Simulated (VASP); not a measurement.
Write the native input for VASP 6.6.1 that does the following.

```
Task                   : single point
Functional             : PBE
Potentials or basis    : VASP PAW PBE potentials, release 64 (Rb_sv, Na_pv, Te)
Cutoff                 : 520 eV
k mesh                 : 6 × 6 × 2
Occupations            : gaussian, width 0.1 eV
Spin                   : no spin polarisation
Dipole correction      : no
Further INCAR settings : ALGO = Normal; EDIFF = 1e-07; NBANDS = 30
```

The structure of RbNa3Te2 lies in POSCAR:

```
RbNa3Te2
1.0
    4.3610627200      0.0000000000      0.0000000000
   -2.1805313600      3.7767911000      0.0000000000
    0.0000000000      0.0000000000     10.7581472100
Rb Na Te
1 3 2
Direct
    0.0000000000      0.0000000000      0.0000000000
    0.3333333300      0.6666666700      0.1657571800
    0.6666666700      0.3333333300      0.8342428200
    0.0000000000      0.0000000000      0.5000000000
    0.3333333300      0.6666666700      0.6686666600
    0.6666666700      0.3333333300      0.3313333400
```

The cell was generated, and may not be a known phase.

One way to write it, as run:

INCAR

```
SYSTEM = RbNa3Te2
PREC     = Accurate       ! precision mode
ENCUT    = 520            ! plane-wave cutoff, eV
EDIFF    = 1E-7           ! SCF threshold, eV
ISMEAR   = 0              ! smearing method
SIGMA    = 0.1            ! smearing width, eV
LREAL    = .FALSE.        ! projectors in reciprocal space
LASPH    = .TRUE.         ! aspherical terms in the spheres
NELM     = 100            ! most SCF steps
ALGO     = Normal         ! electronic algorithm
ISIF     = 2              ! what is computed and relaxed
LWAVE    = .FALSE.        ! write WAVECAR
LCHARG   = .FALSE.        ! write CHGCAR
GGA      = PE             ! functional
NBANDS   = 30             ! bands
```

KPOINTS

```
regular mesh
0
G
  6 6 2
  0 0 0
```

Potentials or basis: VASP PAW PBE potentials, release 64 (Rb_sv, Na_pv, Te).

Launch:

```console
$ cat potpaw_PBE.64/Rb_sv/POTCAR potpaw_PBE.64/Na_pv/POTCAR potpaw_PBE.64/Te/POTCAR > POTCAR
$ mpirun -np 1 vasp_std > vasp.out
```

It gave:

```json
{
 "Pressure": "3.8 GPa",
 "Largest force": "1.490 eV/Å",
 "Band gap on the k mesh": "zero (bands 21 and 22 overlap by 0.39 eV)"
}
```

Caveat: the stress differs along the axes, from -1 to 6 GPa; semilocal functionals underestimate gaps, and a narrow one can read as zero; spin-orbit coupling is left out, which moves the levels of the heavy elements; forces of over 1 eV/Å act on the atoms, so gaps and moduli don't describe the material at rest.

It took 2.2 min on 1 thread of Intel Xeon 8259CL, on a shared host, peak memory 0.3 GiB.
